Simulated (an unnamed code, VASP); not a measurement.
This is a calculation of Co for VASP 6.6.1.

The input INCAR:

```
  PREC = Accurate
  ENCUT = 690
  EDIFF = 1E-6
  ISMEAR = -1
  SIGMA = 0.05
  LREAL = False
  LASPH = True
  NELM = 200
  ALGO = Normal
  ISIF = 2
  LWAVE = False
  LCHARG = True
  ISPIN = 2
  MAGMOM = 3.5 3.5
  LORBIT = 11
  LMAXMIX = 4
  GGA = PS
  LELF = True
  LVHAR = True
  NBANDS = 28
  GGA_COMPAT = False
```

KPOINTS

```
regular mesh
0
Gamma
  12 12 7
```

POSCAR

```
Co
1.0
    2.4873648738      0.0000000000      0.0000000000
   -1.2436824369      2.1541211692      0.0000000000
    0.0000000000      0.0000000000      4.0632895034
Co
2
Direct
    0.3333333333      0.6666666667      0.7401390000
    0.6666666667      0.3333333333      0.2598610000
```

Potentials or basis: VASP PAW PBE potentials, release 64 (Co_sv).

Run with:

```bash
$ cat potpaw_PBE.64/Co_sv/POTCAR > POTCAR
$ mpirun -np 1 vasp_std > vasp.out
```

Q: Set up the same calculation for the unnamed code. Potentials there: unnamed-code PAW.

A: As run (the cutoff follows the program's own potentials):

Contents of input.yaml:

```yaml
crystal:
  lattice:
    - [2.4873648738, 0.0, 0.0]
    - [-1.2436824369, 2.1541211692, 0.0]
    - [0.0, 0.0, 4.0632895034]
  atoms:
    - { symbol: Co, position: [0.3333333333, 0.6666666667, 0.740139], spin: 3.5 }
    - { symbol: Co, position: [0.6666666667, 0.3333333333, 0.259861], spin: 3.5 }
hamiltonian:
  xc: pbesol
  pseudopotentials: { kind: paw }
magnetization:
  spin_polarized: true
kpoints:
  mp_grid: { grid: [12, 12, 7] }
scf:
  occupations: { method: fermi_dirac, width: 0.05 }
output:
  forces: true
  stress: true
  eigenvalues: true
```

Potentials or basis: unnamed-code PAW.

The run is started by

```bash
$ dft run input.yaml --threads 2 --pin off --max-ram 5632MiB --backend cpu --events-out ev --progress --plain --runs-dir out
```

Both were run:

|  | VASP | unnamed code | unnamed code less VASP |
| --- | --- | --- | --- |
| gap on the k mesh at the Fermi level (eV) | none | none | - |
| pressure (GPa) | -10.5 | -9.3 | +1.18 |
| traceless stress, the component that is largest in VASP (GPa) | -1.91 | -1.93 | -0.017 |
| rms of the force components (eV/Å) | 0.253 | 0.255 | +0.0021 |
| net moment per atom (μB) | 1.63 | 1.63 | +0.001 |
| size of the moment on the site where the two differ most (μB) | 1.69 | 1.70 | +0.009 |

VASP's potentials were made for PBE, not for PBEsol. Site moments also hang on the region over which each program counts them. Atom by atom the forces differ by 0.002 eV/Å (rms over components). A gap of «none» marks a metal or a gap that the smearing closes.

Time and hardware:

|  | VASP | unnamed code |
| --- | --- | --- |
| wall time | not given | 5.2 s |
| run on | 1 core | 2 threads |
| processor | AMD EPYC 7R13 (Zen 3) | Arm Neoverse V2 |
| launch command | `mpirun -np 1 vasp_std > vasp.out` | `dft run input.yaml --threads 2 --pin off --max-ram 5632MiB --backend cpu --events-out ev --progress --plain --runs-dir out` |

Each time is that of a single run on a shared host, so it is rough. A time includes anything else that the run computed. The unnamed code was a development build. These times show the scale of the cost.
